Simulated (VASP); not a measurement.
# Rh (I4_1/amd) in VASP: notebook

The runs below take Rh through relaxation of cell and atoms, single point, with r2SCAN.

Everything below comes from runs of VASP 6.6.1. Logs are shortened: lines on timing, memory, paths and dates and some standing lists are left out, and cuts for length are marked.

## 1. The cell of the first run

It takes space group I4_1/amd (No. 141, tetragonal). The conventional cell has a = 4.699 Å, b = 4.699 Å, c = 2.563 Å, α = 90.00°, β = 90.00°, γ = 90.00°. Within 3.2 Å of Rh (site symmetry -4m2) lie 10 Rh at 2.44 to 3.04 Å.

## 2. Relaxation of cell and atoms, r2SCAN

POSCAR

```
Rh
1.0
   -2.3493979282      2.3493979282      1.2816399384
    2.3493979282     -2.3493979282      1.2816399384
    2.3493979282      2.3493979282     -1.2816399384
Rh
2
Direct
    0.0000000000      0.0000000000      0.0000000000
    0.7500000000      0.2500000000      0.5000000000
```

INCAR.step1

```
SYSTEM = Rh
ALGO = Normal
EDIFF = 1E-5
EDIFFG = -0.005
ENCUT = 680
GGA = PE
GGA_COMPAT = .FALSE.
IBRION = 2
ISIF = 3
ISMEAR = 0
LASPH = .TRUE.
LCHARG = .FALSE.
LREAL = .FALSE.
LWAVE = .TRUE.
NELM = 120
NELMIN = 4
NSW = 100
PREC = Accurate
SIGMA = 0.1
```

INCAR.step2

```
SYSTEM = Rh
ALGO = Normal
EDIFF = 1E-7
EDIFFG = -0.04
ENCUT = 680
GGA_COMPAT = .FALSE.
IBRION = 2
ISIF = 3
ISMEAR = 0
ISTART = 1
LASPH = .TRUE.
LCHARG = .FALSE.
LMIXTAU = .TRUE.
LREAL = .FALSE.
LWAVE = .FALSE.
METAGGA = R2SCAN
NELM = 120
NELMIN = 4
NSW = 90
PREC = Accurate
SIGMA = 0.1
```

KPOINTS

```
k-points
0
G
  8 8 8
  0 0 0
```

Potentials or basis: VASP PAW PBE potentials, release 64 (Rh_sv_GW).

Started as:

```sh
$ cat potpaw_PBE.64/Rh_sv_GW/POTCAR > POTCAR
$ cp INCAR.step1 INCAR
$ mpirun -np 1 vasp_std > vasp.out
$ cp INCAR.step2 INCAR
$ mpirun -np 1 vasp_std > vasp.out
```

OUTCAR:

```text
SYSTEM = Rh
   EDIFF = 1E-7
   EDIFFG = -0.04
   ENCUT = 680
   IBRION = 2
   ISIF = 3
   ISMEAR = 0
   ISTART = 1
   LASPH = .TRUE.
   LREAL = .FALSE.
   METAGGA = R2SCAN
   NELM = 120
   NELMIN = 4
   NSW = 90
   PREC = Accurate

 ion  position               nearest neighbor table
   1  0.000  0.000  0.000-   2 2.44   2 2.44   2 2.44   2 2.44
   2  0.750  0.250  0.500-   1 2.44   1 2.44   1 2.44   1 2.44

  LATTYP: Found a body centered tetragonal cell.
 ALAT       =     4.6987958564
 C/A-ratio  =     0.5455184594

  Lattice vectors:

 A1 = (  -2.3493979282,   2.3493979282,   1.2816399384)
 A2 = (   2.3493979282,  -2.3493979282,   1.2816399384)
 A3 = (   2.3493979282,   2.3493979282,  -1.2816399384)

Analysis of symmetry for initial positions (statically):
=====================================================================
 Subroutine PRICEL returns:
 Original cell was already a primitive cell.

 Routine SETGRP: Setting up the symmetry group for a
 body centered tetragonal supercell.

 Subroutine GETGRP returns: Found 16 space group operations
 (whereof  8 operations were pure point group operations)
 out of a pool of 16 trial point group operations.

The static configuration has the point symmetry D_2d.
 The point group associated with its full space group is D_4h.

Analysis of symmetry for dynamics (positions and initial velocities):
=====================================================================
 Subroutine PRICEL returns:
 Original cell was already a primitive cell.

 Routine SETGRP: Setting up the symmetry group for a
 body centered tetragonal supercell.

 Subroutine GETGRP returns: Found 16 space group operations
 (whereof  8 operations were pure point group operations)
 out of a pool of 16 trial point group operations.

The dynamic configuration has the point symmetry D_2d.
 The point group associated with its full space group is D_4h.

 Subroutine INISYM returns: Found 16 space group operations
 (whereof  8 operations are pure point group operations),
 and found     1 'primitive' translations

----------------------------------------------------------------------------------------

                                     Primitive cell

  volume of cell :      28.2969

  direct lattice vectors                    reciprocal lattice vectors
    -2.349397928  2.349397928  1.281639938     0.000000000  0.212820482  0.390125171
     2.349397928 -2.349397928  1.281639938     0.212820482  0.000000000  0.390125171
     2.349397928  2.349397928 -1.281639938     0.212820482  0.212820482  0.000000000

  length of vectors
     3.561171462  3.561171462  3.561171462     0.444398702  0.444398702  0.300973612

  position of ions in fractional coordinates (direct lattice)
     0.000000000  0.000000000  0.000000000
[... 66 lines left out ...]
   NGX,Y,Z   is equivalent  to a cutoff of  14.00, 14.00, 14.00 a.u.
   NGXF,Y,Z  is equivalent  to a cutoff of  28.01, 28.01, 28.01 a.u.
 SYSTEM =  Rh
   PREC   = accura    normal or accurate (medium, high low for compatibility)
   ISTART =      1    job   : 0-new  1-cont  2-samecut
   ICHARG =      0    charge: 1-file 2-atom 10-const
   ISPIN  =      1    spin polarized calculation?
   LNONCOLLINEAR =      F non collinear calculations
   LSORBIT =      F    spin-orbit coupling
   LASPH  =      T    aspherical Exc in radial PAW
   ENCUT  =  680.0 eV  49.98 Ry    7.07 a.u.   7.57  7.57  7.57*2*pi/ulx,y,z
   NELM   =    120;   NELMIN=  4; NELMDL=  0     # of ELM steps
   EDIFF  = 0.1E-06   stopping-criterion for ELM
   LREAL  =      F    real-space projection
   EDIFFG = -.4E-01   stopping-criterion for IOM
   NSW    =     90    number of steps for IOM
   IBRION =      2    ionic relax: 0-MD 1-quasi-New 2-CG
   NFREE  =      1    steps in history (QN), initial steepest desc. (CG)
   ISIF   =      3    stress and relaxation
   ISYM   =      2    0-nonsym 1-usesym 2-fastsym
   POTIM  = 0.5000    time-step for ionic-motion
   TEBEG  =    0.0;   TEEND  =   0.0 temperature during run
   PSTRESS=    0.0 pullay stress
   NELECT =      34.0000    total number of electrons
   NUPDOWN=      -1.0000    fix difference up-down
   EMIN   =  10.00;   EMAX   =-10.00  energy-range for DOS
   EFERMI =   0.00;   METHOD = LEGACY
   ISMEAR =     0;   SIGMA  =   0.10  broadening in eV -4-tet -1-fermi 0-gaus
   EFERMI_NEDOS =   21; number of points for ismear=-14 and -15
   IALGO  =     38    algorithm
   IMIX   =      4    mixing-type and parameters
     AMIX     =   0.40;   BMIX     =  1.00
     AMIX_MAG =   1.60;   BMIX_MAG =  1.00
  volume/ion in A,a.u.               =      14.15        95.48
  Fermi-wavevector in a.u.,A,eV,Ry     =   1.740423  3.288922 41.213016  3.029071
  Thomas-Fermi vector in A             =   2.813075
   LORBIT       =      0    0 simple, 1 ext, 2 COOP (PROOUT), +10 PAW based schemes
   METAGGA = R2SCAN    functional components
   LHFCALC =     F    Hartree Fock is set to
   AEXX    =    0.0000 exact exchange contribution
   IVDW    =     0    specifies the selected vdW correction
   LEPSILON=     F    determine dielectric tensor
   LRPA    =     F    only Hartree local field effects (RPA)
 conjugate gradient relaxation of ions
 non-spin polarized calculation
 Gauss-broadening in eV      SIGMA  =   0.10
  energy-cutoff  :      680.00
  volume of cell :       28.30
 maximum number of plane-waves:      1158
   NGX = 15   NGY = 15   NGZ = 15

--------------------------------------- Ionic step        1  -------------------------------------------

 number of electron      34.0000002 magnetization

 Free energy of the ion-electron system (eV)
  ---------------------------------------------------
  ext. energy  EPLUGINS =         0.00000000
  ---------------------------------------------------
  free energy    TOTEN  =       -45.32994239 eV

  energy without entropy =      -45.31449750  energy(sigma->0) =      -45.32221994

 E-fermi :  10.3006     XC(G=0): -14.8457

 val. band max:       10.2941202114   @ k =  -0.3750   0.3750   0.2500
 cond. band min:      10.3140163846   @ k =   0.5000   0.5000   0.0000
 fundamental gap:      0.0198961731
 Fermi energy:        10.3005734047

 k-point     1 :       0.0000    0.0000    0.0000
  band No.  band energies     occupation
      1     -70.7544      2.00000
      2     -70.4677      2.00000
      3     -38.1885      2.00000
      4     -38.1885      2.00000
      5     -37.3484      2.00000
      6     -37.3335      2.00000
[... 746 lines left out ...]
--------------------------------------- Ionic step        6  -------------------------------------------

 number of electron      34.0000010 magnetization

 Free energy of the ion-electron system (eV)
  ---------------------------------------------------
  ext. energy  EPLUGINS =         0.00000000
  ---------------------------------------------------
  free energy    TOTEN  =       -45.47848449 eV

  energy without entropy =      -45.46398707  energy(sigma->0) =      -45.47123578

 E-fermi :   9.1662     XC(G=0): -14.3204

 val. band max:        9.1532769932   @ k =   0.5000   0.1250   0.0000
 cond. band min:       9.1694983757   @ k =  -0.3750   0.1250  -0.0000
 fundamental gap:      0.0162213825
 Fermi energy:         9.1661579362

 k-point     1 :       0.0000    0.0000    0.0000
  band No.  band energies     occupation
      1     -71.7241      2.00000
      2     -71.4833      2.00000
      3     -39.1236      2.00000
      4     -39.1236      2.00000
      5     -38.4305      2.00000
      6     -38.4130      2.00000
[... 596 lines left out ...]
  FREE ENERGIE OF THE ION-ELECTRON SYSTEM (eV)
  ---------------------------------------------------
  free  energy   TOTEN  =       -45.4784844891 eV

  energy  without entropy=      -45.4639870747  energy(sigma->0) =      -45.47123578

 reached required accuracy - stopping structural energy minimisation
```

OUTCAR.step1:

```text
SYSTEM = Rh
   EDIFF = 1E-5
   EDIFFG = -0.005
   ENCUT = 680
   GGA = PE
   IBRION = 2
   ISIF = 3
   ISMEAR = 0
   LASPH = .TRUE.
   LREAL = .FALSE.
   NELM = 120
   NELMIN = 4
   NSW = 100
   PREC = Accurate
[... 972 lines left out ...]
 cond. band min:       8.9471580614   @ k =  -0.3750   0.3750   0.2500
 fundamental gap:      0.0191632873
 Fermi energy:         8.9413325582

 k-point     1 :       0.0000    0.0000    0.0000
  band No.  band energies     occupation
      1     -69.6282      2.00000
      2     -69.4278      2.00000
      3     -37.7877      2.00000
      4     -37.7877      2.00000
      5     -37.1713      2.00000
      6     -37.1566      2.00000
[... 596 lines left out ...]
  FREE ENERGIE OF THE ION-ELECTRON SYSTEM (eV)
  ---------------------------------------------------
  free  energy   TOTEN  =       -11.7166347598 eV

  energy  without entropy=      -11.7011500664  energy(sigma->0) =      -11.70889241

 reached required accuracy - stopping structural energy minimisation
```

OSZICAR.step1:

```text
N       E                     dE             d eps       ncg     rms          rms(c)
DAV:   1     0.841565938249E+03    0.84157E+03   -0.23297E+04  2494   0.247E+03
DAV:   2     0.688600977505E+02   -0.77271E+03   -0.74459E+03  2486   0.112E+03
DAV:   3    -0.980248298353E+01   -0.78663E+02   -0.74483E+02  4018   0.329E+02
DAV:   4    -0.131322882023E+02   -0.33298E+01   -0.31338E+01  3706   0.825E+01
[... 126 lines left out ...]
       N       E                     dE             d eps       ncg     rms          rms(c)
DAV:   1    -0.117166371034E+02   -0.32339E-05   -0.95277E-05  3050   0.140E-01    0.129E-02
DAV:   2    -0.117166345850E+02    0.25184E-05   -0.52010E-06  1264   0.507E-02    0.454E-03
DAV:   3    -0.117166346280E+02   -0.43003E-07   -0.23685E-06  1239   0.273E-02    0.247E-03
DAV:   4    -0.117166347598E+02   -0.13185E-06   -0.78737E-07  1239   0.211E-02
  18 F= -.11716635E+02 E0= -.11708892E+02  d E =-.493576E-05
```

Run time: 18 min. Hardware: 1 thread of Intel Xeon 6975P-C (Granite Rapids), shared host; peak memory 0.23 GiB.

What came out:

| Property | Result |
| --- | --- |
| Free energy | -45.4785 eV |
| Relaxed volume | 15.21 Å³/atom |
| Relaxed cell | a = 3.620 Å, b = 3.620 Å, c = 3.620 Å, α = 97.97°, β = 97.97°, γ = 136.27° |
| Space group after relaxing (to 0.1 Å) | I4_1/amd (No. 141) |
| Energy gained by relaxing | 74.3 meV/atom |
| Ionic steps | 6 |
| Pressure after relaxing | 0.2 GPa |
| Band gap on the k mesh | zero (bands 17 and 18 overlap by 2.13 eV) |

The path:
| step | energy change (eV) | largest force (eV/Å) | pressure (GPa) | volume (Å³) |
| --- | --- | --- | --- | --- |
| 1 | 0.0000 | 0.0000 | 19.53 | 28.30 |
| 2 | 0.3587 | 0.0000 | -25.30 | 35.93 |
| 3 | -0.1377 | 0.0000 | -2.00 | 30.68 |
| 4 | -0.1382 | 0.0000 | -1.10 | 30.55 |
| 5 | -0.1480 | 0.0000 | 0.52 | 30.39 |
| 6 | -0.1485 | 0.0000 | 0.17 | 30.42 |

Final structure:
```cif
data_structure
_symmetry_space_group_name_H-M 'P 1'
_symmetry_Int_Tables_number 1
_cell_length_a 3.6196
_cell_length_b 3.6196
_cell_length_c 3.6196
_cell_angle_alpha 97.974
_cell_angle_beta 97.974
_cell_angle_gamma 136.267
_cell_volume 30.42
loop_
_atom_site_label
_atom_site_type_symbol
_atom_site_fract_x
_atom_site_fract_y
_atom_site_fract_z
_atom_site_occupancy
Rh1 Rh 0.00000 0.00000 0.00000 1
Rh2 Rh 0.75000 0.25000 0.50000 1
```

Caveat: the PAW data sets were made with another functional, which shifts forces and pressure a little.

## 3. Single point, r2SCAN

POSCAR is that of step 2.

INCAR.step1

```
ALGO     = Normal         # electronic algorithm
EDIFF    = 1E-5           # SCF threshold, eV
ENCUT    = 680            # plane-wave cutoff, eV
GGA      = PE             # functional
GGA_COMPAT= False        
ISMEAR   = 0              # smearing method
LASPH    = True           # aspherical terms in the spheres
LCHARG   = False          # write CHGCAR
LREAL    = False          # projectors in reciprocal space
LWAVE    = True           # write WAVECAR
NBANDS   = 24             # bands
NELM     = 120            # most SCF steps
PREC     = Accurate       # precision mode
SIGMA    = 0.1            # smearing width, eV
```

INCAR.step2

```
ALGO     = Normal         # electronic algorithm
EDIFF    = 1E-6           # SCF threshold, eV
ENCUT    = 680            # plane-wave cutoff, eV
GGA_COMPAT= False        
ISIF     = 2              # what is computed and relaxed
ISMEAR   = 0              # smearing method
ISTART   = 1            
LASPH    = True           # aspherical terms in the spheres
LCHARG   = True           # write CHGCAR
LELF     = True           # ELF
LMIXTAU  = True         
LREAL    = False          # projectors in reciprocal space
LVHAR    = True         
LWAVE    = False          # write WAVECAR
METAGGA  = R2SCAN         # meta-GGA
NBANDS   = 24             # bands
NELM     = 120            # most SCF steps
PREC     = Accurate       # precision mode
SIGMA    = 0.1            # smearing width, eV
```

KPOINTS

```
k-points
0
Gamma
  8 8 8
```

Potentials or basis: VASP PAW PBE potentials, release 64 (Rh_sv_GW).

Started as:

```sh
$ cat potpaw_PBE.64/Rh_sv_GW/POTCAR > POTCAR
$ cp INCAR.step1 INCAR
$ mpirun -np 1 vasp_std > vasp.out
$ cp INCAR.step2 INCAR
$ mpirun -np 1 vasp_std > vasp.out
```

Wall time 7.8 min (1 thread of Intel Xeon Platinum 8259CL at 2.50GHz (Skylake/Cascade Lake), shared host); peak memory 0.21 GiB.

It converged, with:

- Free energy: -45.3299 eV
- Pressure: 19.5 GPa
- Band gap on the k mesh: zero (bands 17 and 18 overlap by 2.20 eV)

Stress tensor (GPa, compression positive):
```
15.27  0.00  0.00
 0.00 15.27  0.00
 0.00  0.00 28.03
```

Levels at points of the mesh, in eV from the Fermi level:
```
           k point  band 15  band 16  band 17  band 18  band 19  band 20
(0.00, 0.00, 0.00)    -0.98    -0.91    -0.91     1.02     2.35     7.25
(0.50, 0.00, 0.00)    -0.68    -0.67     0.53     0.66     3.46     7.50
(0.50, 0.50, 0.00)    -1.19    -1.19     0.01     0.01     0.53     0.53
(0.50, 0.50, 0.50)    -0.69    -0.69    -0.59    -0.59     0.27     0.27
```

Caveat: the stress differs along the axes, from 15 to 28 GPa; the PAW data sets were made with another functional, which shifts forces and pressure a little.
